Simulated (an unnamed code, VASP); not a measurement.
# Two plane-wave programs on BP

File POSCAR:

```
BP
1.0
   -0.0302442092      2.2380714775      2.2380714775
    2.2380714775     -0.0302442092      2.2380714775
    2.2380714775      2.2380714775     -0.0302442092
B P
1 1
Direct
   -0.0005990595     -0.0005990595     -0.0005990595
    0.2505990595      0.2505990595      0.2505990595
```

Contents of INCAR.step1:

```
PREC = Accurate ; ENCUT = 520
EDIFF = 1E-5 ; ISMEAR = 0
SIGMA = 0.01 ; LREAL = False
LASPH = True ; NELM = 100
ALGO = Normal ; ISIF = 2
LWAVE = True ; LCHARG = False
GGA = PE ; NBANDS = 11
```

INCAR.step2

```
PREC = Accurate ; ENCUT = 520
EDIFF = 1E-6 ; ISMEAR = 0
SIGMA = 0.01 ; LREAL = False
LASPH = True ; NELM = 100
ALGO = Normal ; ISIF = 2
LWAVE = False ; LCHARG = False
GGA = PE ; LHFCALC = True
HFSCREEN = 0.2079 ; PRECFOCK = Normal
ISTART = 1 ; NBANDS = 11
```

KPOINTS

```
Automatic mesh
0
Gamma
  6 6 6
```

Input for the unnamed code:

```yaml
crystal:
  lattice:
    - [-0.0302442092, 2.2380714775, 2.2380714775]
    - [2.2380714775, -0.0302442092, 2.2380714775]
    - [2.2380714775, 2.2380714775, -0.0302442092]
  atoms:
    - { symbol: B, position: [-0.0005990595, -0.0005990595, -0.0005990595] }
    - { symbol: P, position: [0.2505990595, 0.2505990595, 0.2505990595] }
kpoints:
  mp_grid: { grid: [6, 6, 6] }
  band_path:
    path:
      - [0.0, 0.0, 0.0]
      - [-0.5, -0.5, 0.0]
      - [-0.375, -0.375, 0.25]
      - [-0.375, 0.0, 0.375]
      - [0.0, 0.0, 0.5]
      - [-0.5, -0.25, 0.25]
      - [0.0, 0.4, 0.4]
    npoints: 1
hamiltonian:
  xc: hse06
scf:
  occupations: { method: fixed }
  n_extra_bands: 4
output:
  forces: true
  stress: true
  eigenvalues: true
  write_density: true
  write_potential: true
  elf: true
  volumetric_format: npy
```

Change from the starting cell: shear_111 strain -2.0%.

Alike in both runs: task single point; functional HSE06; k mesh 6 × 6 × 6; no spin polarisation.

```csv
,VASP,unnamed code
version,VASP 6.6.1,unnamed code
potentials or method,"VASP PAW PBE potentials, release 64 (B, P)","plane waves, PAW"
plane-wave cutoff (eV),520,420
occupations,"gaussian, width 0.01 eV",fixed
valence electrons in the cell,8,8
```

|  | VASP | unnamed code | unnamed code less VASP |
| --- | --- | --- | --- |
| gap on the k mesh at the Fermi level (eV) | 1.85 | 1.85 | +0.005 |
| pressure (GPa) | 1.7 | 2.3 | +0.59 |
| traceless stress, the component that is largest in VASP (GPa) | 2.74 | 2.74 | 0.000 |
| rms of the force components (eV/Å) | 0.003 | 0.004 | +0.0018 |

Atom by atom the forces differ by 0.002 eV/Å (rms over components). The unnamed code's warnings: stress exchange threshold loose, stress scf threshold loose.

Run times:

- unnamed code: 68 s of wall time on 2 threads (processor not recorded), started by `dft run input.yaml --threads 2 --pin off --max-ram 2211MiB --backend cpu --events-out ev --progress --plain --runs-dir out`.

Each run was timed once on a shared host, so it is rough. A run may also have computed things that aren't shown. The unnamed code was a development build. These times show the scale of the cost.
